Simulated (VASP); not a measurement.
# Ta2F (P-3m1) in VASP: a series of runs, part 2 of 2

VASP 6.6.1.

### Step 5. Single point, PBE

INCAR reads:

```
ALGO = Normal
EDIFF = 1E-6
ENCUT = 600
GGA = PE
GGA_COMPAT = False
ISIF = 2
ISMEAR = 0
LASPH = True
LCHARG = False
LREAL = False
LWAVE = False
NBANDS = 22
NELM = 120
PREC = Accurate
SIGMA = 0.2
```

KPOINTS reads:

```
k-points
0
Gamma
  7 7 4
```

POSCAR reads:

```
Ta2F
1.0
    3.2002448907      0.0000000000      0.0000000000
   -1.6001224453      2.7714933737      0.0000000000
    0.0000000000      0.0000000000      5.8007234017
Ta F
2 1
Direct
    0.3333333333      0.6666666667      0.8381033603
    0.6666666667      0.3333333333      0.1618966397
    0.0000000000      0.0000000000      0.5000000000
```

Potentials or basis: VASP PAW PBE potentials, release 64 (Ta_pv, F).

Command:

```console
cat potpaw_PBE.64/Ta_pv/POTCAR potpaw_PBE.64/F/POTCAR > POTCAR
mpirun -np 1 vasp_std > vasp.out
```

OUTCAR:

```text
EDIFF = 1E-6
   ENCUT = 600
   GGA = PE
   ISIF = 2
   ISMEAR = 0
   LASPH = True
   LREAL = False
   NELM = 120
   PREC = Accurate

 ion  position               nearest neighbor table
   1  0.333  0.667  0.838-   2 2.63   2 2.63   2 2.63   3 2.69   3 2.69   3 2.69
   2  0.667  0.333  0.162-   1 2.63   1 2.63   1 2.63   3 2.69   3 2.69   3 2.69
   3  0.000  0.000  0.500-   1 2.69   2 2.69   1 2.69   2 2.69   2 2.69   1 2.69

  LATTYP: Found a hexagonal cell.
 ALAT       =     3.2002448907
 C/A-ratio  =     1.8125873487

  Lattice vectors:

 A1 = (   3.2002448907,   0.0000000000,   0.0000000000)
 A2 = (  -1.6001224453,   2.7714933737,   0.0000000000)
 A3 = (   0.0000000000,   0.0000000000,   5.8007234017)

Analysis of symmetry for initial positions (statically):
=====================================================================
 Subroutine PRICEL returns:
 Original cell was already a primitive cell.

 Routine SETGRP: Setting up the symmetry group for a
 hexagonal supercell.

 Subroutine GETGRP returns: Found 12 space group operations
 (whereof 12 operations were pure point group operations)
 out of a pool of 24 trial point group operations.

The static configuration has the point symmetry D_3d.

Analysis of symmetry for dynamics (positions and initial velocities):
=====================================================================
 Subroutine PRICEL returns:
 Original cell was already a primitive cell.

 Routine SETGRP: Setting up the symmetry group for a
 hexagonal supercell.

 Subroutine GETGRP returns: Found 12 space group operations
 (whereof 12 operations were pure point group operations)
 out of a pool of 24 trial point group operations.

The dynamic configuration has the point symmetry D_3d.

 Subroutine INISYM returns: Found 12 space group operations
 (whereof 12 operations are pure point group operations),
[... 107 lines left out ...]
   TEBEG  =    0.0;   TEEND  =   0.0 temperature during run
   PSTRESS=    0.0 pullay stress
   NELECT =      29.0000    total number of electrons
   NUPDOWN=      -1.0000    fix difference up-down
   EMIN   =  10.00;   EMAX   =-10.00  energy-range for DOS
   EFERMI =   0.00;   METHOD = LEGACY
   ISMEAR =     0;   SIGMA  =   0.20  broadening in eV -4-tet -1-fermi 0-gaus
   EFERMI_NEDOS =   21; number of points for ismear=-14 and -15
   IALGO  =     38    algorithm
   IMIX   =      4    mixing-type and parameters
     AMIX     =   0.40;   BMIX     =  1.00
     AMIX_MAG =   1.60;   BMIX_MAG =  1.00
  volume/ion in A,a.u.               =      17.15       115.73
  Fermi-wavevector in a.u.,A,eV,Ry     =   1.352325  2.555524 24.882104  1.828783
  Thomas-Fermi vector in A             =   2.479673
   LORBIT       =      0    0 simple, 1 ext, 2 COOP (PROOUT), +10 PAW based schemes
   GGA     = PE    functional components
   LHFCALC =     F    Hartree Fock is set to
   AEXX    =    0.0000 exact exchange contribution
   IVDW    =     0    specifies the selected vdW correction
   LEPSILON=     F    determine dielectric tensor
   LRPA    =     F    only Hartree local field effects (RPA)
 non-spin polarized calculation
 Gauss-broadening in eV      SIGMA  =   0.20
  energy-cutoff  :      600.00
  volume of cell :       51.45
 maximum number of plane-waves:      1733
 NGX is ok and might be reduce to    28

 number of electron      28.9999995 magnetization

 Free energy of the ion-electron system (eV)
  ---------------------------------------------------
  ext. energy  EPLUGINS =         0.00000000
  ---------------------------------------------------
  free energy    TOTEN  =       -26.55563676 eV

  energy without entropy =      -26.48134598  energy(sigma->0) =      -26.51849137

 E-fermi :   4.7431     XC(G=0): -11.2997

 val. band max:        4.7422394563   @ k =   0.0000   0.1429   0.2500
 cond. band min:       4.7612099131   @ k =   0.4286   0.0000   0.0000
 fundamental gap:      0.0189704568
 Fermi energy:         4.7430570774

 k-point     1 :       0.0000    0.0000    0.0000
  band No.  band energies     occupation
      1     -30.1974      2.00000
      2     -29.5244      2.00000
      3     -29.5244      2.00000
      4     -29.1565      2.00000
      5     -29.1565      2.00000
      6     -29.1449      2.00000
[... 589 lines left out ...]
     21       9.9546      0.00000
     22      10.1730      0.00000

 [... further k-points ...]
[... 5 lines left out ...]
  --------------------------------------------------------------------------------------
  -------------------------------------------------------------------------------------
  Total       -0.1736141     -0.1736141     -0.1563614     -0.0000000      0.0000000      0.0000000
  in kB       -5.4065024     -5.4065024     -4.8692384     -0.0000000      0.0000000      0.0000000
  external PRESSURE =      -5.2274144 kB  Pullay stress =       0.0000000 kB

 VOLUME and BASIS-vectors are now :
 -----------------------------------------------------------------------------
  energy-cutoff  :      600.00
  volume of cell :       51.45
      direct lattice vectors                 reciprocal lattice vectors
     3.200244891  0.000000000  0.000000000     0.312476087  0.180408153  0.000000000
    -1.600122445  2.771493374  0.000000000     0.000000000  0.360816306  0.000000000
     0.000000000  0.000000000  5.800723402     0.000000000  0.000000000  0.172392292

 POSITION                                       TOTAL-FORCE (eV/Angst)
 -----------------------------------------------------------------------------------
     -0.00000      1.84766      4.86161         0.000000      0.000000      0.025792
      1.60012      0.92383      0.93912        -0.000000      0.000000     -0.025792
      0.00000      0.00000      2.90036        -0.000000      0.000000      0.000000
 -----------------------------------------------------------------------------------
    total drift:                                0.000000     -0.000000      0.000000

  FREE ENERGIE OF THE ION-ELECTRON SYSTEM (eV)
  ---------------------------------------------------
  free  energy   TOTEN  =       -26.5556367640 eV

  energy  without entropy=      -26.4813459824  energy(sigma->0) =      -26.51849137
```

OSZICAR:

```text
N       E                     dE             d eps       ncg     rms          rms(c)
DAV:   1     0.263511183559E+03    0.26351E+03   -0.17510E+04  1232   0.146E+03
DAV:   2    -0.172960447922E+02   -0.28081E+03   -0.27051E+03  1456   0.405E+02
DAV:   3    -0.287616215762E+02   -0.11466E+02   -0.11227E+02  1494   0.771E+01
DAV:   4    -0.288946874836E+02   -0.13307E+00   -0.13270E+00  1368   0.882E+00
DAV:   5    -0.288961137143E+02   -0.14262E-02   -0.14261E-02  1388   0.854E-01    0.172E+01
DAV:   6    -0.268893898185E+02    0.20067E+01   -0.51301E+00  1256   0.157E+01    0.802E+00
DAV:   7    -0.265939983622E+02    0.29539E+00   -0.13405E+00  1432   0.783E+00    0.234E+00
DAV:   8    -0.265577583952E+02    0.36240E-01   -0.12688E-01  1492   0.259E+00    0.714E-01
DAV:   9    -0.265555175288E+02    0.22409E-02   -0.16437E-02  1508   0.106E+00    0.214E-01
DAV:  10    -0.265556697775E+02   -0.15225E-03   -0.35622E-03  1468   0.502E-01    0.953E-02
DAV:  11    -0.265556336980E+02    0.36080E-04   -0.93608E-04  1406   0.189E-01    0.317E-02
DAV:  12    -0.265556383869E+02   -0.46890E-05   -0.88151E-05  1274   0.603E-02    0.926E-03
DAV:  13    -0.265556370369E+02    0.13501E-05   -0.71981E-06  1358   0.193E-02    0.256E-03
DAV:  14    -0.265556367640E+02    0.27283E-06   -0.99476E-07   852   0.638E-03
   1 F= -.26555637E+02 E0= -.26518491E+02  d E =-.742908E-01
```

stdout:

```text
POSCAR found type information on POSCAR TaF
 POSCAR found :  2 types and       3 ions
 scaLAPACK will be used
 LDA part: xc-table for (Slater+PW92), standard interpolation
 POSCAR, INCAR and KPOINTS ok, starting setup
 FFT: planning ... GRIDC
 FFT: planning ... GRID_SOFT
 FFT: planning ... GRID
 WAVECAR not read
 entering main loop
```

Run time: 39 s. Hardware: 1 thread of Intel Xeon 8481C, shared host; peak memory 0.2 GiB.

What came out:

* Free energy: -26.5556 eV
* Pressure: -0.5 GPa
* Largest force: 0.026 eV/Å
* Band gap on the k mesh: zero (an odd number of electrons rules out a gap without spin polarisation)

Forces on the atoms (eV/Å):
```
Ta   0.000  0.000  0.026
Ta   0.000  0.000 -0.026
F    0.000  0.000  0.000
```

Caveat: spin-orbit coupling is left out, which moves the levels of the heavy elements.

### Step 6. Overview

| task | potentials or basis | cell | k mesh | cutoff (eV) | gap on the mesh (eV) | pressure (GPa) | largest force (eV/Å) |
| --- | --- | --- | --- | --- | --- | --- | --- |
| single point | VASP PAW PBE potentials, release 64 (Ta_pv, F) | a = 2.939, b = 5.090, c = 13.682 Å, 12 atoms, atomic positions A | 8 × 4 × 2 | 520 | none | -0.1 | 0.07 |
| relaxation of cell and atoms | VASP PAW PBE potentials, release 64 (Ta_sv_GW, F) | relaxed from a = 2.850, b = 2.850, c = 12.200 Å, angles 90.0, 90.0, 120.0°, 6 atoms, atomic positions B | 6 × 6 × 2 | 700 | none | 0.0 | 0.07 |
| single point | VASP PAW PBE potentials, release 64 (Ta_pv, F) | a = 4.507, b = 4.507, c = 5.706 Å, angles 90.0, 90.0, 120.0°, 6 atoms, atomic positions C | 4 × 4 × 3 | 600 | none | 0.0 | 0.06 |
| single point | VASP PAW PBE potentials, release 64 (Ta_pv, F) | a = 3.200, b = 3.200, c = 5.801 Å, angles 90.0, 90.0, 120.0°, 3 atoms, atomic positions D | 7 × 7 × 4 | 600 | none | -0.5 | 0.03 |

Alike in all rows: level PBE; no spin polarisation; smearing gaussian 0.2 eV.

Caveats: some runs use coarse meshes; spin-orbit coupling is left out, which moves the levels of the heavy elements; the relaxation stopped at a loose force limit of 0.08 eV/Å, so its end isn't a converged minimum (at least some runs).

Total energies depend on the potentials used, so only differences within one code and one set of settings carry meaning.

The gap in the log of VASP goes by the Fermi energy; the results here count the filled bands.